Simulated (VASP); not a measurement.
# Ti6N in VASP: further runs

Runs on Ti6N. Level: LDA. Tasks: single point.

All numbers are computed with VASP 6.6.1; they aren't measurements. Logs are shortened: lines on timing, memory, paths and dates and some standing lists are left out, and cuts for length are marked.

## Step 1: The cell of the first run

The cell holds a slab with vacuum, 7 atoms: a = 2.864 Å, b = 4.535 Å, c = 21.123 Å, α = 90.00°, β = 90.00°, γ = 90.00°.

## Step 2: Single point, LDA

Input file INCAR:

```
SYSTEM = Ti6N
  PREC = Accurate
  ENCUT = 520
  EDIFF = 1E-6
  ISMEAR = 0
  SIGMA = 0.1
  LREAL = .False.
  LASPH = .True.
  NELM = 120
  ALGO = Normal
  ISIF = 2
  LWAVE = .False.
  LCHARG = .True.
  LDIPOL = .True.
  IDIPOL = 3
  DIPOL = 0.5 0.5 0.350
  LELF = .True.
  LVHAR = .True.
  LVACPOTAV = .True.
  NBANDS = 48
  GGA_COMPAT = .False.
  NELMDL = -8
```

Input file KPOINTS:

```
Automatic mesh
0
Gamma
  9 6 1
  0 0 0
```

Input file POSCAR:

```
Ti6N
1.0
    2.8641158413      0.0000000000      0.0000000000
    0.0000000000      4.5353749559      0.0000000000
    0.0000000000      0.0000000000     21.1230259963
Ti N
6 1
Direct
    0.0000000000      0.7500000000      0.1893668076
    0.5000000000      0.2500000000      0.2285088806
    0.5000000000      0.7500000000      0.3067930266
    0.0000000000      0.2500000000      0.3448230015
   -0.3083992177      0.7307768077      0.4270254561
    0.2356269487      0.2316297768      0.4728498845
    1.1666666667      0.6500000000      0.4822984671
```

Potentials or basis: VASP PAW LDA potentials, release 64 (Ti_sv, N).

Launch:

```
$ cat potpaw_LDA.64/Ti_sv/POTCAR potpaw_LDA.64/N/POTCAR > POTCAR
$ mpirun -np 1 vasp_std > vasp.out
```

OUTCAR:

```text
SYSTEM = Ti6N
   PREC = Accurate
   ENCUT = 520
   EDIFF = 1E-6
   ISMEAR = 0
   LREAL = .False.
   LASPH = .True.
   NELM = 120
   ISIF = 2
   NELMDL = -8

 ion  position               nearest neighbor table
   1  0.000  0.750  0.189-   2 2.81   2 2.81   2 2.81   2 2.81   3 2.86   3 2.86
   2  0.500  0.250  0.229-   3 2.81   3 2.81   1 2.81   1 2.81   1 2.81   1 2.81   4 2.84   4 2.84

   3  0.500  0.750  0.307-   5 2.60   4 2.80   4 2.80   4 2.80   4 2.80   2 2.81   2 2.81   1 2.86
                             1 2.86
   4  0.000  0.250  0.345-   6 2.79   3 2.80   3 2.80   3 2.80   3 2.80   2 2.84   2 2.84
   5  0.692  0.731  0.427-   7 1.83   7 1.94   3 2.60   6 2.79   6 2.79   6 2.91   6 2.92
   6  0.236  0.232  0.473-   7 1.92   5 2.79   4 2.79   5 2.79   5 2.91   5 2.92
   7  0.167  0.650  0.482-   5 1.83   6 1.92   5 1.94

  LATTYP: Found a simple orthorhombic cell.
 ALAT       =     2.8641158413
 B/A-ratio  =     1.5835165919
 C/A-ratio  =     7.3750599371

  Lattice vectors:

 A1 = (   2.8641158413,   0.0000000000,   0.0000000000)
 A2 = (   0.0000000000,   4.5353749559,   0.0000000000)
 A3 = (   0.0000000000,   0.0000000000,  21.1230259963)

Analysis of symmetry for initial positions (statically):
=====================================================================
 Subroutine PRICEL returns:
 Original cell was already a primitive cell.

 Routine SETGRP: Setting up the symmetry group for a
 simple orthorhombic supercell.

 Subroutine GETGRP returns: Found  1 space group operations
 (whereof  1 operations were pure point group operations)
 out of a pool of  8 trial point group operations.

The static configuration has the point symmetry C_1 .

Analysis of symmetry for dynamics (positions and initial velocities):
=====================================================================
 Subroutine PRICEL returns:
 Original cell was already a primitive cell.

 Routine SETGRP: Setting up the symmetry group for a
 simple orthorhombic supercell.

 Subroutine GETGRP returns: Found  1 space group operations
 (whereof  1 operations were pure point group operations)
 out of a pool of  8 trial point group operations.

The dynamic configuration has the point symmetry C_1 .

 Subroutine INISYM returns: Found  1 space group operations
 (whereof  1 operations are pure point group operations),
 and found     1 'primitive' translations

----------------------------------------------------------------------------------------

                                     Primitive cell

  volume of cell :     274.3847

  direct lattice vectors                    reciprocal lattice vectors
     2.864115841  0.000000000  0.000000000     0.349147889  0.000000000  0.000000000
     0.000000000  4.535374956  0.000000000     0.000000000  0.220488936  0.000000000
     0.000000000  0.000000000 21.123025996     0.000000000  0.000000000  0.047341702

  length of vectors
     2.864115841  4.535374956 21.123025996     0.349147889  0.220488936  0.047341702

  position of ions in fractional coordinates (direct lattice)
     0.000000000  0.750000000  0.189366808
     0.500000000  0.250000000  0.228508881
     0.500000000  0.750000000  0.306793027
     0.000000000  0.250000000  0.344823002
     0.691600782  0.730776808  0.427025456
     0.235626949  0.231629777  0.472849885
     0.166666667  0.650000000  0.482298467

  ion indices of the primitive-cell ions
   primitive index   ion index
                 1           1
                 2           2
                 3           3
                 4           4
                 5           5
                 6           6
                 7           7

----------------------------------------------------------------------------------------

 KPOINTS: Automatic mesh

Automatic generation of k-mesh.
 Grid dimensions read from file:
 generate k-points for:    9    6    1

 Generating k-lattice:

  Cartesian coordinates                     Fractional coordinates (reciprocal lattice)
     0.038794210  0.000000000  0.000000000     0.111111111  0.000000000  0.000000000
     0.000000000  0.036748156  0.000000000     0.000000000  0.166666667  0.000000000
     0.000000000  0.000000000  0.047341702     0.000000000  0.000000000  1.000000000

  Length of vectors
     0.038794210  0.036748156  0.047341702

  Shift w.r.t. Gamma in fractional coordinates (k-lattice)
     0.000000000  0.000000000  0.000000000

 Subroutine IBZKPT returns following result:
 ===========================================

 Found     28 irreducible k-points:

 Following reciprocal coordinates:
            Coordinates               Weight
  0.000000  0.000000  0.000000      1.000000
  0.111111  0.000000  0.000000      2.000000
  0.222222  0.000000  0.000000      2.000000
  0.333333  0.000000  0.000000      2.000000
  0.444444  0.000000  0.000000      2.000000
  0.000000  0.166667  0.000000      2.000000
[... 16 lines left out ...]
  0.444444 -0.333333  0.000000      2.000000
  0.000000  0.500000  0.000000      1.000000
 [... further k-points ...]
   k-points           NKPTS =     28   k-points in BZ     NKDIM =     28   number of bands    NBANDS=     48
   number of dos      NEDOS =    301   number of ions     NIONS =      7
   total plane-waves  NPLWV = 138240
   dimension x,y,z NGX =    24 NGY =   36 NGZ =  160
   dimension x,y,z NGXF=    48 NGYF=   72 NGZF=  320
   ions per type =               6   1
   NGX,Y,Z   is equivalent  to a cutoff of  13.93, 13.20, 12.59 a.u.
   NGXF,Y,Z  is equivalent  to a cutoff of  27.86, 26.39, 25.19 a.u.
 SYSTEM =  Ti6N
   PREC   = accura    normal or accurate (medium, high low for compatibility)
   ISTART =      0    job   : 0-new  1-cont  2-samecut
   ICHARG =      2    charge: 1-file 2-atom 10-const
   ISPIN  =      1    spin polarized calculation?
   LNONCOLLINEAR =      F non collinear calculations
   LSORBIT =      F    spin-orbit coupling
   LASPH  =      T    aspherical Exc in radial PAW
   ENCUT  =  520.0 eV  38.22 Ry    6.18 a.u.   5.33  8.43 39.27*2*pi/ulx,y,z
   NELM   =    120;   NELMIN=  2; NELMDL= -8     # of ELM steps
   EDIFF  = 0.1E-05   stopping-criterion for ELM
   LREAL  =      F    real-space projection
   EDIFFG = 0.1E-04   stopping-criterion for IOM
   NSW    =      0    number of steps for IOM
   IBRION =     -1    ionic relax: 0-MD 1-quasi-New 2-CG
   NFREE  =      0    steps in history (QN), initial steepest desc. (CG)
   ISIF   =      2    stress and relaxation
   ISYM   =      2    0-nonsym 1-usesym 2-fastsym
   POTIM  = 0.5000    time-step for ionic-motion
   TEBEG  =    0.0;   TEEND  =   0.0 temperature during run
   PSTRESS=    0.0 pullay stress
   NELECT =      77.0000    total number of electrons
   NUPDOWN=      -1.0000    fix difference up-down
   EMIN   =  10.00;   EMAX   =-10.00  energy-range for DOS
   EFERMI =   0.00;   METHOD = LEGACY
   ISMEAR =     0;   SIGMA  =   0.10  broadening in eV -4-tet -1-fermi 0-gaus
   EFERMI_NEDOS =   21; number of points for ismear=-14 and -15
   IALGO  =     38    algorithm
   IMIX   =      4    mixing-type and parameters
     AMIX     =   0.40;   BMIX     =  1.00
     AMIX_MAG =   1.60;   BMIX_MAG =  1.00
  volume/ion in A,a.u.               =      39.20       264.52
  Fermi-wavevector in a.u.,A,eV,Ry     =   1.071812  2.025430 15.630101  1.148780
  Thomas-Fermi vector in A             =   2.207563
   LORBIT       =      0    0 simple, 1 ext, 2 COOP (PROOUT), +10 PAW based schemes
   GGA     = CA    functional components
   LHFCALC =     F    Hartree Fock is set to
   AEXX    =    0.0000 exact exchange contribution
   IVDW    =     0    specifies the selected vdW correction
   LEPSILON=     F    determine dielectric tensor
   LRPA    =     F    only Hartree local field effects (RPA)
 non-spin polarized calculation
 Gauss-broadening in eV      SIGMA  =   0.10
  energy-cutoff  :      520.00
  volume of cell :      274.38
 maximum number of plane-waves:      7421
 NGX is ok and might be reduce to    24
   NGX = 11   NGY = 17   NGZ = 79

 dipolmoment           0.000000      0.000000      0.000060 electrons x Angstroem

 number of electron      77.0000006 magnetization

 dipolmoment           0.000000      0.000000     -0.014660 electrons x Angstroem

 Free energy of the ion-electron system (eV)
  ---------------------------------------------------
  ext. energy  EPLUGINS =         0.00000000
  ---------------------------------------------------
  free energy    TOTEN  =       -59.04955589 eV

  energy without entropy =      -59.00595640  energy(sigma->0) =      -59.02775615

 E-fermi :   0.8597     XC(G=0):  -5.5256

 val. band max:        0.8555808816   @ k =   0.1111   0.3333   0.0000
 cond. band min:       0.8644246114   @ k =   0.4444   0.5000   0.0000
 fundamental gap:      0.0088437298
 Fermi energy:         0.8597381397

 k-point     1 :       0.0000    0.0000    0.0000
  band No.  band energies     occupation
      1     -55.4020      2.00000
      2     -55.3364      2.00000
      3     -55.0457      2.00000
      4     -54.9722      2.00000
      5     -54.9028      2.00000
      6     -54.8414      2.00000
[... 40 lines left out ...]
     47       2.2841      0.00000
     48       2.3047      0.00000

 k-point     2 :       0.1111    0.0000    0.0000
  band No.  band energies     occupation
      1     -55.3946      2.00000
      2     -55.3295      2.00000
      3     -55.0386      2.00000
      4     -54.9651      2.00000
      5     -54.8972      2.00000
      6     -54.8387      2.00000
[... 40 lines left out ...]
     47       2.0863      0.00000
     48       2.4593      0.00000

 k-point     3 :       0.2222    0.0000    0.0000
  band No.  band energies     occupation
      1     -55.3759      2.00000
      2     -55.3120      2.00000
      3     -55.0210      2.00000
      4     -54.9458      2.00000
      5     -54.8836      2.00000
      6     -54.8322      2.00000
[... 40 lines left out ...]
     47       2.3275      0.00000
     48       2.4902      0.00000

 k-point     4 :       0.3333    0.0000    0.0000
  band No.  band energies     occupation
      1     -55.3545      2.00000
      2     -55.2920      2.00000
      3     -55.0013      2.00000
      4     -54.9206      2.00000
      5     -54.8705      2.00000
      6     -54.8252      2.00000
[... 958 lines left out ...]
     47       2.6402      0.00000
     48       2.8645      0.00000

 k-point    23 :       0.4444   -0.3333    0.0000
  band No.  band energies     occupation
      1     -55.3400      2.00000
      2     -55.2783      2.00000
      3     -54.9825      2.00000
      4     -54.8987      2.00000
      5     -54.8696      2.00000
      6     -54.8248      2.00000
[... 40 lines left out ...]
     47       2.6358      0.00000
     48       2.8708      0.00000

 k-point    24 :       0.0000    0.5000    0.0000
  band No.  band energies     occupation
      1     -55.3906      2.00000
      2     -55.3275      2.00000
      3     -55.0371      2.00000
      4     -54.9572      2.00000
      5     -54.9128      2.00000
      6     -54.8775      2.00000
[... 40 lines left out ...]
     47       2.4898      0.00000
     48       2.5826      0.00000

 [... further k-points ...]

------------------------ aborting loop because EDIFF is reached ----------------------------------------

  FORCE on cell =-STRESS in cart. coord.  units (eV):
  Direction    XX          YY          ZZ          XY          YZ          ZX
  --------------------------------------------------------------------------------------
  -------------------------------------------------------------------------------------
  Total        0.3842042     -5.7841664     -0.7969898     -0.3711198      0.2473769      1.8486983
  in kB        2.2434311    -33.7746961     -4.6537541     -2.1670295      1.4444741     10.7948523
  external PRESSURE =     -12.0616730 kB  Pullay stress =       0.0000000 kB

 VOLUME and BASIS-vectors are now :
 -----------------------------------------------------------------------------
  energy-cutoff  :      520.00
  volume of cell :      274.38
      direct lattice vectors                 reciprocal lattice vectors
     2.864115841  0.000000000  0.000000000     0.349147889  0.000000000  0.000000000
     0.000000000  4.535374956  0.000000000     0.000000000  0.220488936  0.000000000
     0.000000000  0.000000000 21.123025996     0.000000000  0.000000000  0.047341702

 POSITION                                       TOTAL-FORCE (eV/Angst)
 -----------------------------------------------------------------------------------
      0.00000      3.40153      4.00000         0.002847     -0.011515      0.456423
      1.43206      1.13384      4.82680         0.030239     -0.003699      0.053968
      1.43206      3.40153      6.48040        -0.273475      0.040643     -0.983958
      0.00000      1.13384      7.28371        -0.337791     -0.108267      0.475637
      1.98082      3.31435      9.02007        -0.029273      0.016042     -0.079832
      0.67486      1.05053      9.98802         0.004366     -0.057598     -0.008176
      0.47735      2.94799     10.18760         0.603087      0.124394      0.085937
 -----------------------------------------------------------------------------------
    total drift:                               -0.000307      0.000167      0.001240

  FREE ENERGIE OF THE ION-ELECTRON SYSTEM (eV)
  ---------------------------------------------------
  free  energy   TOTEN  =       -59.0495558924 eV

  energy  without entropy=      -59.0059564002  energy(sigma->0) =      -59.02775615

 vacuum level on the upper side and lower side of the slab         4.755         4.958
```

Wall time 25 min (1 thread of Oxide Virtual Turin-like, shared host); peak memory 0.42 GiB.

Results:

```yaml
Free_energy: -59.0496 eV
Largest_force: 1.022 eV/Å
Band_gap_on_the_k_mesh: zero (an odd number of electrons rules out a gap without spin polarisation)
```

Forces on the atoms (eV/Å):
```
Ti   0.003 -0.012  0.456
Ti   0.030 -0.004  0.054
Ti  -0.273  0.041 -0.984
Ti  -0.338 -0.108  0.476
Ti  -0.029  0.016 -0.080
Ti   0.004 -0.058 -0.008
N    0.603  0.124  0.086
```

Levels at points of the mesh, in eV from the Fermi level:
| k point | band 37 | band 38 | band 39 | band 40 | band 41 | band 42 |
| --- | --- | --- | --- | --- | --- | --- |
| (0.00, 0.00, 0.00) | -0.27 | -0.14 | 0.26 | 0.45 | 0.78 | 0.90 |
| (0.00, 0.50, 0.00) | -0.34 | -0.10 | 0.14 | 0.33 | 0.43 | 0.49 |

## Step 3: Single point, LDA

Input file INCAR:

```
PREC = Accurate
ENCUT = 520
EDIFF = 1E-6
ISMEAR = 0
SIGMA = 0.1
LREAL = F
LASPH = T
NELM = 120
ALGO = Normal
ISIF = 2
LWAVE = F
LCHARG = F
LDIPOL = T
IDIPOL = 3
DIPOL = 0.5 0.5 0.345
NBANDS = 48
GGA_COMPAT = F
NELMDL = -8
```

Input file KPOINTS:

```
Automatic mesh
0
Gamma
  9 6 1
```

POSCAR: that of step 2 with these lines changed.

```diff
@@ -12,4 +12,4 @@
     0.0000000000      0.2500000000      0.3448230015
-   -0.3083992177      0.7307768077      0.4270254561
-    0.2356269487      0.2316297768      0.4728498845
-    1.1666666667      0.6500000000      0.4822984671
+    0.1799391367      0.7235331905      0.4192708938
+    0.1714183518      0.2119963958      0.4802680221
+    0.6666666667      0.4500000000      0.4476937735
```

Potentials or basis: VASP PAW LDA potentials, release 64 (Ti_sv, N).

Launch:

```
$ cat potpaw_LDA.64/Ti_sv/POTCAR potpaw_LDA.64/N/POTCAR > POTCAR
$ mpirun -np 1 vasp_std > vasp.out
```

Run time: 22 min. Hardware: 1 thread of Oxide Virtual Turin-like, shared host; peak memory 0.42 GiB.

Results (log left out):

* Free energy: -59.2542 eV
* Largest force: 1.578 eV/Å
* Band gap on the k mesh: zero (an odd number of electrons rules out a gap without spin polarisation)

Forces in eV/Å, atoms in the order of the input:
```
Ti  -0.010  0.070  0.436
Ti   0.034 -0.069  0.003
Ti   0.231  0.278 -1.370
Ti  -1.236 -0.347  0.917
Ti  -0.014  0.050 -0.030
Ti   0.014 -0.044  0.063
N    0.981  0.063 -0.019
```

Levels at points of the mesh, in eV from the Fermi level:
```
           k point  band 34  band 35  band 36  band 37  band 38  band 39  band 40  band 41  band 42  band 43
(0.00, 0.00, 0.00)    -1.49    -1.14    -0.49    -0.37    -0.13     0.17     0.24     0.73     0.90     0.95
(0.00, 0.50, 0.00)    -0.97    -0.73    -0.59    -0.48    -0.28    -0.10     0.24     0.38     0.45     0.56
```

(Continued in part 2 of 2.)
